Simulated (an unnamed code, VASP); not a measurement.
V: VASP beside the unnamed code

The input INCAR:

```
SYSTEM = V
  PREC = Accurate
  ENCUT = 600
  EDIFF = 1E-6
  ISMEAR = -1
  SIGMA = 0.05
  LREAL = .False.
  LASPH = .True.
  NELM = 60
  ALGO = Normal
  ISIF = 3
  LWAVE = .False.
  LCHARG = .False.
  GGA = PE
  IBRION = 2
  NSW = 60
  EDIFFG = -0.005
```

KPOINTS

```
Automatic mesh
0
Gamma
  21 21 21
  0 0 0
```

File POSCAR:

```
V
1.0
   -1.4991847422      1.4991847422      1.4991847422
    1.4991847422     -1.4991847422      1.4991847422
    1.4991847422      1.4991847422     -1.4991847422
V
1
Direct
    0.0000000000      0.0000000000      0.0000000000
```

Input for the unnamed code:

```yaml
crystal:
  lattice:
    - [-1.4991847422, 1.4991847422, 1.4991847422]
    - [1.4991847422, -1.4991847422, 1.4991847422]
    - [1.4991847422, 1.4991847422, -1.4991847422]
  atoms:
    - { symbol: V, position: [0.0, 0.0, 0.0] }
kpoints:
  mp_grid: { grid: [21, 21, 21] }
scf:
  occupations: { method: fermi_dirac, width: 0.05 }
hamiltonian:
  xc: pbe
  pseudopotentials: { kind: paw }
output:
  forces: true
  stress: true
relax:
  f_tol: 0.005
  max_steps: 40
  cell: {}
```

Alike in both runs: task relaxation of cell and atoms; functional PBE; k mesh 21 × 21 × 21; occupations fermi-dirac, width 0.05 eV; no spin polarisation.

```csv
,VASP,unnamed code
version,VASP 6.6.1,unnamed code
potentials or method,"VASP PAW PBE potentials, release 64 (V_sv)","PAW with the unnamed code's default frozen-core files, scalar-relativistic"
plane-wave cutoff (eV),600,420
valence electrons in the cell,13,13
```

The unnamed code gave:

* relaxed volume (Å³/atom): 13.46
* relaxed length of the cell vector where the two differ most in proportion (Å): 2.595

Q: Which values does VASP return?

A: Relaxed volume (Å³/atom): 13.47; relaxed length of the cell vector where the two differ most in proportion (Å): 2.596.

Time and hardware:

|  | VASP | unnamed code |
| --- | --- | --- |
| wall time | not given | 3.2 s |
| run on | 1 core | 2 threads |
| processor | AMD EPYC 9R45 (Zen 5) | Arm Neoverse V2 |
| launch command | `mpirun -np 1 vasp_std > vasp.out` | `dft run input.yaml --threads 2 --pin off --max-ram 5120MiB --backend cpu --events-out ev --progress --plain --runs-dir out` |

Each time is that of a single run on a host shared with other jobs, which can slow it. The unnamed code's time covers its whole relaxation, of 3 steps. The unnamed code was a development build. These times show the scale of the cost.
